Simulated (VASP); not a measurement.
# AsH3 (Pm-3m) in VASP: a series of runs

The runs below take AsH3 through relaxation of cell and atoms, single point, with PBE, PBE+D3(BJ).

Everything below comes from runs of VASP 6.6.1. Logs are shortened: lines on timing, memory, paths and dates and some standing lists are left out, and cuts for length are marked.

## 1. The cell of the first run

Symmetry: Pm-3m, No. 221, cubic system. Conventional cell: a = 3.048 Å, b = 3.048 Å, c = 3.048 Å, α = 90.00°, β = 90.00°, γ = 90.00°. Within 2.9 Å of H (site symmetry 4/mmm) lie 8 H at 2.16 Å and 4 As at 2.16 Å. Within 2.9 Å of As (site symmetry m-3m) lie 12 H at 2.16 Å.

## 2. Relaxation of cell and atoms, PBE

INCAR reads:

```
ALGO     = Normal         # electronic algorithm
EDIFF    = 1E-7           # SCF threshold, eV
EDIFFG   = -0.04          # ionic threshold
ENCUT    = 500            # plane-wave cutoff, eV
GGA      = PE             # functional
GGA_COMPAT= False        
IBRION   = 2              # ionic algorithm
ISIF     = 3              # what is computed and relaxed
ISMEAR   = 0              # smearing method
LASPH    = True           # aspherical terms in the spheres
LCHARG   = False          # write CHGCAR
LREAL    = False          # projectors in reciprocal space
LWAVE    = False          # write WAVECAR
NELM     = 120            # most SCF steps
NELMIN   = 4            
NSW      = 90             # ionic steps
PREC     = Accurate       # precision mode
SIGMA    = 0.1            # smearing width, eV
```

KPOINTS reads:

```
k-points
0
Gamma
  6 6 6
```

POSCAR reads:

```
AsH3
1.0
    3.0478309568      0.0000000000      0.0000000000
    0.0000000000      3.0478309568      0.0000000000
    0.0000000000      0.0000000000      3.0478309568
H As
3 1
Direct
    0.0000000000      0.5000000000      0.5000000000
    0.5000000000      0.0000000000      0.5000000000
    0.5000000000      0.5000000000      0.0000000000
    0.0000000000      0.0000000000      0.0000000000
```

Potentials or basis: VASP PAW PBE potentials, release 64 (H, As).

Launch:

```sh
$ cat potpaw_PBE.64/H/POTCAR potpaw_PBE.64/As/POTCAR > POTCAR
$ mpirun -np 1 vasp_std > vasp.out
```

OUTCAR:

```text
EDIFF = 1E-7
   EDIFFG = -0.04
   ENCUT = 500
   GGA = PE
   IBRION = 2
   ISIF = 3
   ISMEAR = 0
   LASPH = True
   LREAL = False
   NELM = 120
   NELMIN = 4
   NSW = 90
   PREC = Accurate

 ion  position               nearest neighbor table
   1  0.000  0.500  0.500-
   2  0.500  0.000  0.500-
   3  0.500  0.500  0.000-
   4  0.000  0.000  0.000-

  LATTYP: Found a simple cubic cell.
 ALAT       =     3.0478309568

  Lattice vectors:

 A1 = (   3.0478309568,   0.0000000000,   0.0000000000)
 A2 = (   0.0000000000,   3.0478309568,   0.0000000000)
 A3 = (   0.0000000000,   0.0000000000,   3.0478309568)

Analysis of symmetry for initial positions (statically):
=====================================================================
 Subroutine PRICEL returns:
 Original cell was already a primitive cell.

 Routine SETGRP: Setting up the symmetry group for a
 simple cubic supercell.

 Subroutine GETGRP returns: Found 48 space group operations
 (whereof 48 operations were pure point group operations)
 out of a pool of 48 trial point group operations.

The static configuration has the point symmetry O_h .

Analysis of symmetry for dynamics (positions and initial velocities):
=====================================================================
 Subroutine PRICEL returns:
 Original cell was already a primitive cell.

 Routine SETGRP: Setting up the symmetry group for a
 simple cubic supercell.

 Subroutine GETGRP returns: Found 48 space group operations
 (whereof 48 operations were pure point group operations)
 out of a pool of 48 trial point group operations.

The dynamic configuration has the point symmetry O_h .

 Subroutine INISYM returns: Found 48 space group operations
 (whereof 48 operations are pure point group operations),
 and found     1 'primitive' translations

----------------------------------------------------------------------------------------

                                     Primitive cell

  volume of cell :      28.3121

  direct lattice vectors                    reciprocal lattice vectors
     3.047830957  0.000000000  0.000000000     0.328102186  0.000000000  0.000000000
     0.000000000  3.047830957  0.000000000     0.000000000  0.328102186  0.000000000
     0.000000000  0.000000000  3.047830957     0.000000000  0.000000000  0.328102186

[... 88 lines left out ...]
   ISIF   =      3    stress and relaxation
   ISYM   =      2    0-nonsym 1-usesym 2-fastsym
   POTIM  = 0.5000    time-step for ionic-motion
   TEBEG  =    0.0;   TEEND  =   0.0 temperature during run
   PSTRESS=    0.0 pullay stress
   NELECT =       8.0000    total number of electrons
   NUPDOWN=      -1.0000    fix difference up-down
   EMIN   =  10.00;   EMAX   =-10.00  energy-range for DOS
   EFERMI =   0.00;   METHOD = LEGACY
   ISMEAR =     0;   SIGMA  =   0.10  broadening in eV -4-tet -1-fermi 0-gaus
   EFERMI_NEDOS =   21; number of points for ismear=-14 and -15
   IALGO  =     38    algorithm
   IMIX   =      4    mixing-type and parameters
     AMIX     =   0.40;   BMIX     =  1.00
     AMIX_MAG =   1.60;   BMIX_MAG =  1.00
  volume/ion in A,a.u.               =       7.08        47.76
  Fermi-wavevector in a.u.,A,eV,Ry     =   1.074271  2.030078 15.701922  1.154059
  Thomas-Fermi vector in A             =   2.210095
   LORBIT       =      0    0 simple, 1 ext, 2 COOP (PROOUT), +10 PAW based schemes
   GGA     = PE    functional components
   LHFCALC =     F    Hartree Fock is set to
   AEXX    =    0.0000 exact exchange contribution
   IVDW    =     0    specifies the selected vdW correction
   LEPSILON=     F    determine dielectric tensor
   LRPA    =     F    only Hartree local field effects (RPA)
 conjugate gradient relaxation of ions
 non-spin polarized calculation
 Gauss-broadening in eV      SIGMA  =   0.10
  energy-cutoff  :      500.00
  volume of cell :       28.31
 maximum number of plane-waves:       739
 NGX is ok and might be reduce to    24

 number of electron       8.0000005 magnetization

 Free energy of the ion-electron system (eV)
  ---------------------------------------------------
  ext. energy  EPLUGINS =         0.00000000
  ---------------------------------------------------
  free energy    TOTEN  =       -10.88394182 eV

  energy without entropy =      -10.87559263  energy(sigma->0) =      -10.87976723

 E-fermi :   5.3274     XC(G=0): -10.7634

 val. band max:        5.2600730194   @ k =   0.5000   0.3333   0.3333
 cond. band min:       5.3753993251   @ k =   0.5000   0.3333   0.1667
 fundamental gap:      0.1153263057
 Fermi energy:         5.3273599032

 k-point     1 :       0.0000    0.0000    0.0000
  band No.  band energies     occupation
      1     -10.5054      2.00000
      2       4.8786      2.00000
      3       4.8786      2.00000
      4       5.3874      0.39583
      5       5.7700      0.00000
      6       5.7700      0.00000
      7       5.7700      0.00000
      8      19.3737      0.00000
[... 199 lines left out ...]
 k-point    20 :       0.5000    0.5000    0.5000
  band No.  band energies     occupation
      1      -3.2065      2.00000
      2       1.6910      2.00000
      3       1.6910      2.00000
      4       1.6910      2.00000
      5       2.0223      2.00000
      6       2.0223      2.00000
      7       2.0223      2.00000
      8      10.1504      0.00000

------------------------ aborting loop because EDIFF is reached ----------------------------------------

  FORCE on cell =-STRESS in cart. coord.  units (eV):
  Direction    XX          YY          ZZ          XY          YZ          ZX
  --------------------------------------------------------------------------------------
  -------------------------------------------------------------------------------------
  Total       -0.0613485     -0.0613485     -0.0613485     -0.0000000     -0.0000000      0.0000000
  in kB       -3.4716976     -3.4716976     -3.4716976     -0.0000000     -0.0000000      0.0000000
  external PRESSURE =      -3.4716976 kB  Pullay stress =       0.0000000 kB

 VOLUME and BASIS-vectors are now :
 -----------------------------------------------------------------------------
  energy-cutoff  :      500.00
  volume of cell :       28.31
      direct lattice vectors                 reciprocal lattice vectors
     3.047830957  0.000000000  0.000000000     0.328102186  0.000000000  0.000000000
     0.000000000  3.047830957  0.000000000     0.000000000  0.328102186  0.000000000
     0.000000000  0.000000000  3.047830957     0.000000000  0.000000000  0.328102186

 POSITION                                       TOTAL-FORCE (eV/Angst)
 -----------------------------------------------------------------------------------
      0.00000      1.52392      1.52392         0.000000      0.000000      0.000000
      1.52392      0.00000      1.52392         0.000000      0.000000      0.000000
      1.52392      1.52392      0.00000         0.000000      0.000000      0.000000
      0.00000      0.00000      0.00000         0.000000      0.000000      0.000000
 -----------------------------------------------------------------------------------
    total drift:                                0.000000     -0.000000     -0.000000

  FREE ENERGIE OF THE ION-ELECTRON SYSTEM (eV)
  ---------------------------------------------------
  free  energy   TOTEN  =       -10.8839418208 eV

  energy  without entropy=      -10.8755926339  energy(sigma->0) =      -10.87976723

 reached required accuracy - stopping structural energy minimisation
```

CONTCAR:

```text
AsH3
   1.00000000000000
     3.0478309567999999    0.0000000000000000    0.0000000000000000
     0.0000000000000000    3.0478309567999999    0.0000000000000000
     0.0000000000000000    0.0000000000000000    3.0478309567999999
  H               As
     3     1
Direct
     0.0000000000000000    0.5000000000000000    0.5000000000000000
     0.5000000000000000    0.0000000000000000    0.5000000000000000
     0.5000000000000000    0.5000000000000000    0.0000000000000000
     0.0000000000000000    0.0000000000000000    0.0000000000000000

  0.00000000E+00  0.00000000E+00  0.00000000E+00
  0.00000000E+00  0.00000000E+00  0.00000000E+00
  0.00000000E+00  0.00000000E+00  0.00000000E+00
  0.00000000E+00  0.00000000E+00  0.00000000E+00
```

It took 4.8 s on 1 thread of Intel Xeon 8481C, shared host; peak memory 0.13 GiB.

Results:

| Quantity | Value |
| --- | --- |
| Free energy | -10.8839 eV |
| Pressure after relaxing | -0.3 GPa |
| Band gap on the k mesh | zero (bands 4 and 5 overlap by 4.49 eV) |

Final structure:
```cif
data_structure
_symmetry_space_group_name_H-M 'P 1'
_symmetry_Int_Tables_number 1
_cell_length_a 3.0478
_cell_length_b 3.0478
_cell_length_c 3.0478
_cell_angle_alpha 90.000
_cell_angle_beta 90.000
_cell_angle_gamma 90.000
_cell_volume 28.31
loop_
_atom_site_label
_atom_site_type_symbol
_atom_site_fract_x
_atom_site_fract_y
_atom_site_fract_z
_atom_site_occupancy
H1 H 0.00000 0.50000 0.50000 1
H2 H 0.50000 0.00000 0.50000 1
H3 H 0.50000 0.50000 0.00000 1
As1 As 0.00000 0.00000 0.00000 1
```

Caveat: the relaxation stopped at its first step, so nothing moved.

## 3. Single point, PBE+D3(BJ)

This run uses another cell than the first one, of 11.78 Å³/atom.

INCAR reads:

```
SYSTEM = AsH3
PREC = Accurate
ENCUT = 500
EDIFF = 1E-6
ISMEAR = 0
SIGMA = 0.1
LREAL = .False.
LASPH = .True.
NELM = 120
ALGO = Normal
ISIF = 2
LWAVE = .False.
LCHARG = .False.
GGA = PE
IVDW = 12
NBANDS = 12
GGA_COMPAT = .False.
```

KPOINTS reads:

```
regular mesh
0
Gamma
  12 12 12
  0 0 0
```

POSCAR reads:

```
AsH3
1.0
    3.6119154756      0.0000000000      0.0000000000
    0.0000000000      3.6119154756      0.0000000000
    0.0000000000      0.0000000000      3.6119154756
H As
3 1
Direct
    0.5000000000      0.0000000000      0.0000000000
    0.0000000000      0.5000000000      0.0000000000
    0.0000000000      0.0000000000      0.5000000000
    0.0000000000      0.0000000000      0.0000000000
```

Potentials or basis: VASP PAW PBE potentials, release 64 (H, As).

Launch:

```sh
$ cat potpaw_PBE.64/H/POTCAR potpaw_PBE.64/As/POTCAR > POTCAR
$ mpirun -np 1 vasp_std > vasp.out
```

OUTCAR:

```text
SYSTEM = AsH3
   PREC = Accurate
   ENCUT = 500
   EDIFF = 1E-6
   ISMEAR = 0
   LREAL = .False.
   LASPH = .True.
   NELM = 120
   ISIF = 2
   GGA = PE
   IVDW = 12
 IVDW          = 12

 ion  position               nearest neighbor table
   1  0.500  0.000  0.000-   4 1.81   4 1.81
   2  0.000  0.500  0.000-   4 1.81   4 1.81
   3  0.000  0.000  0.500-   4 1.81   4 1.81
   4  0.000  0.000  0.000-   1 1.81   2 1.81   3 1.81   3 1.81   2 1.81   1 1.81

  LATTYP: Found a simple cubic cell.
 ALAT       =     3.6119154756

  Lattice vectors:
[... 558 lines left out ...]

  FORCE on cell =-STRESS in cart. coord.  units (eV):
  Direction    XX          YY          ZZ          XY          YZ          ZX
  --------------------------------------------------------------------------------------
  -------------------------------------------------------------------------------------
  Total      -0.43109    -0.43109    -0.43109     0.00000     0.00000    -0.00000
  in kB     -14.65767   -14.65767   -14.65767     0.00000     0.00000    -0.00000
  external pressure =      -14.66 kB  Pullay stress =        0.00 kB

 VOLUME and BASIS-vectors are now :
 -----------------------------------------------------------------------------
  energy-cutoff  :      500.00
  volume of cell :       47.12
      direct lattice vectors                 reciprocal lattice vectors
     3.611915476  0.000000000  0.000000000     0.276861407  0.000000000  0.000000000
     0.000000000  3.611915476  0.000000000     0.000000000  0.276861407  0.000000000
     0.000000000  0.000000000  3.611915476     0.000000000  0.000000000  0.276861407

 POSITION                                       TOTAL-FORCE (eV/Angst)
 -----------------------------------------------------------------------------------
      1.80596      0.00000      0.00000         0.000000      0.000000      0.000000
      0.00000      1.80596      0.00000         0.000000      0.000000      0.000000
      0.00000      0.00000      1.80596         0.000000      0.000000      0.000000
      0.00000      0.00000      0.00000         0.000000      0.000000      0.000000
 -----------------------------------------------------------------------------------
    total drift:                               -0.000000      0.000000     -0.000000

  FREE ENERGIE OF THE ION-ELECTRON SYSTEM (eV)
  ---------------------------------------------------
  free  energy   TOTEN  =       -13.7174732999 eV

  energy  without entropy=      -13.7104268300  energy(sigma->0) =      -13.71395006
```

OSZICAR:

```text
N       E                     dE             d eps       ncg     rms          rms(c)
DAV:   1     0.518397947343E+01    0.51840E+01   -0.32059E+03  2016   0.522E+02
DAV:   2    -0.128375202406E+02   -0.18021E+02   -0.17543E+02  2604   0.867E+01
DAV:   3    -0.135666288747E+02   -0.72911E+00   -0.71484E+00  2488   0.146E+01
DAV:   4    -0.135700995523E+02   -0.34707E-02   -0.34699E-02  2268   0.117E+00
DAV:   5    -0.135701147994E+02   -0.15247E-04   -0.15247E-04  2444   0.797E-02    0.454E+00
DAV:   6    -0.133685493558E+02    0.20157E+00   -0.16375E-01  2124   0.166E+00    0.233E+00
DAV:   7    -0.133112073657E+02    0.57342E-01   -0.12694E-01  2208   0.170E+00    0.436E-01
DAV:   8    -0.133110061593E+02    0.20121E-03   -0.16161E-02  2124   0.605E-01    0.881E-02
DAV:   9    -0.133117520818E+02   -0.74592E-03   -0.10358E-03  2236   0.165E-01    0.581E-02
DAV:  10    -0.133122364474E+02   -0.48437E-03   -0.51215E-04  2112   0.117E-01    0.853E-03
DAV:  11    -0.133122414712E+02   -0.50237E-05   -0.94237E-06  2428   0.168E-02    0.364E-03
DAV:  12    -0.133122459394E+02   -0.44682E-05   -0.47087E-06  2124   0.135E-02    0.707E-04
DAV:  13    -0.133122460260E+02   -0.86640E-07   -0.30920E-08  2264   0.115E-03
   1 F= -.13717473E+02 E0= -.13713950E+02  d E =-.704647E-02
```

It took 31 s on 1 thread of Intel Xeon (Emerald Rapids), shared host; peak memory 0.2 GiB.

What came out:

| Item | Value |
| --- | --- |
| Free energy | -13.7175 eV |
| Pressure | -1.5 GPa |
| Band gap on the k mesh | zero (bands 4 and 5 overlap by 1.01 eV) |
| Dispersion energy per atom | -0.101 eV |

## 4. Single point, PBE

This run uses another cell than the first one, of 11.78 Å³/atom.

INCAR reads:

```
PREC = Accurate ; ENCUT = 500
EDIFF = 1E-6 ; ISMEAR = 0
SIGMA = 0.1 ; LREAL = False
LASPH = True ; NELM = 120
ALGO = Normal ; ISIF = 2
LWAVE = False ; LCHARG = False
GGA = PE ; NBANDS = 12
GGA_COMPAT = False
```

KPOINTS reads:

```
regular mesh
0
Gamma
  12 12 12
```

POSCAR is that of step 3.

Potentials or basis: VASP PAW PBE potentials, release 64 (H, As).

Launch:

```sh
$ cat potpaw_PBE.64/H/POTCAR potpaw_PBE.64/As/POTCAR > POTCAR
$ mpirun -np 1 vasp_std > vasp.out
```

OUTCAR:

```text
PREC = Accurate
   ENCUT = 500
   EDIFF = 1E-6
   ISMEAR = 0
   LREAL = False
   LASPH = True
   NELM = 120
   ISIF = 2
   GGA = PE

 ion  position               nearest neighbor table
   1  0.500  0.000  0.000-   4 1.81   4 1.81
   2  0.000  0.500  0.000-   4 1.81   4 1.81
   3  0.000  0.000  0.500-   4 1.81   4 1.81
   4  0.000  0.000  0.000-   1 1.81   2 1.81   3 1.81   3 1.81   2 1.81   1 1.81

  LATTYP: Found a simple cubic cell.
 ALAT       =     3.6119154756

[... 555 lines left out ...]

  FORCE on cell =-STRESS in cart. coord.  units (eV):
  Direction    XX          YY          ZZ          XY          YZ          ZX
  --------------------------------------------------------------------------------------
  -------------------------------------------------------------------------------------
  Total        0.0267221      0.0267221      0.0267221      0.0000000      0.0000000     -0.0000000
  in kB        0.9085920      0.9085920      0.9085920      0.0000000      0.0000000     -0.0000000
  external PRESSURE =       0.9085920 kB  Pullay stress =       0.0000000 kB

 VOLUME and BASIS-vectors are now :
 -----------------------------------------------------------------------------
  energy-cutoff  :      500.00
  volume of cell :       47.12
      direct lattice vectors                 reciprocal lattice vectors
     3.611915476  0.000000000  0.000000000     0.276861407  0.000000000  0.000000000
     0.000000000  3.611915476  0.000000000     0.000000000  0.276861407  0.000000000
     0.000000000  0.000000000  3.611915476     0.000000000  0.000000000  0.276861407

 POSITION                                       TOTAL-FORCE (eV/Angst)
 -----------------------------------------------------------------------------------
      1.80596      0.00000      0.00000         0.000000      0.000000      0.000000
      0.00000      1.80596      0.00000         0.000000      0.000000      0.000000
      0.00000      0.00000      1.80596         0.000000      0.000000      0.000000
      0.00000      0.00000      0.00000         0.000000      0.000000      0.000000
 -----------------------------------------------------------------------------------
    total drift:                               -0.000000      0.000000     -0.000000

  FREE ENERGIE OF THE ION-ELECTRON SYSTEM (eV)
  ---------------------------------------------------
  free  energy   TOTEN  =       -13.3122460260 eV

  energy  without entropy=      -13.3051995561  energy(sigma->0) =      -13.30872279
```

OSZICAR:

```text
N       E                     dE             d eps       ncg     rms          rms(c)
DAV:   1     0.518397947343E+01    0.51840E+01   -0.32059E+03  2016   0.522E+02
DAV:   2    -0.128375202406E+02   -0.18021E+02   -0.17543E+02  2604   0.867E+01
DAV:   3    -0.135666288747E+02   -0.72911E+00   -0.71484E+00  2488   0.146E+01
DAV:   4    -0.135700995523E+02   -0.34707E-02   -0.34699E-02  2268   0.117E+00
DAV:   5    -0.135701147994E+02   -0.15247E-04   -0.15247E-04  2444   0.797E-02    0.454E+00
DAV:   6    -0.133685493558E+02    0.20157E+00   -0.16375E-01  2124   0.166E+00    0.233E+00
DAV:   7    -0.133112073657E+02    0.57342E-01   -0.12694E-01  2208   0.170E+00    0.436E-01
DAV:   8    -0.133110061593E+02    0.20121E-03   -0.16161E-02  2124   0.605E-01    0.881E-02
DAV:   9    -0.133117520818E+02   -0.74592E-03   -0.10358E-03  2236   0.165E-01    0.581E-02
DAV:  10    -0.133122364474E+02   -0.48437E-03   -0.51215E-04  2112   0.117E-01    0.853E-03
DAV:  11    -0.133122414712E+02   -0.50237E-05   -0.94237E-06  2428   0.168E-02    0.364E-03
DAV:  12    -0.133122459394E+02   -0.44682E-05   -0.47087E-06  2124   0.135E-02    0.707E-04
DAV:  13    -0.133122460260E+02   -0.86640E-07   -0.30920E-08  2264   0.115E-03
   1 F= -.13312246E+02 E0= -.13308723E+02  d E =-.704647E-02
```

stdout:

```text
POSCAR found type information on POSCAR H As
 POSCAR found :  2 types and       4 ions
 scaLAPACK will be used
 LDA part: xc-table for (Slater+PW92), standard interpolation
 POSCAR, INCAR and KPOINTS ok, starting setup
 FFT: planning ... GRIDC
 FFT: planning ... GRID_SOFT
 FFT: planning ... GRID
 WAVECAR not read
 entering main loop
```

Run time: 36 s. Hardware: 1 thread of Intel Xeon (Emerald Rapids), shared host; peak memory 0.18 GiB.

What came out:

| Property | Result |
| --- | --- |
| Free energy | -13.3122 eV |
| Pressure | 0.1 GPa |
| Band gap on the k mesh | zero (bands 4 and 5 overlap by 1.01 eV) |

(Part 1 of 2 ends here.)

The gap in the log of VASP goes by the Fermi energy; the results here count the filled bands.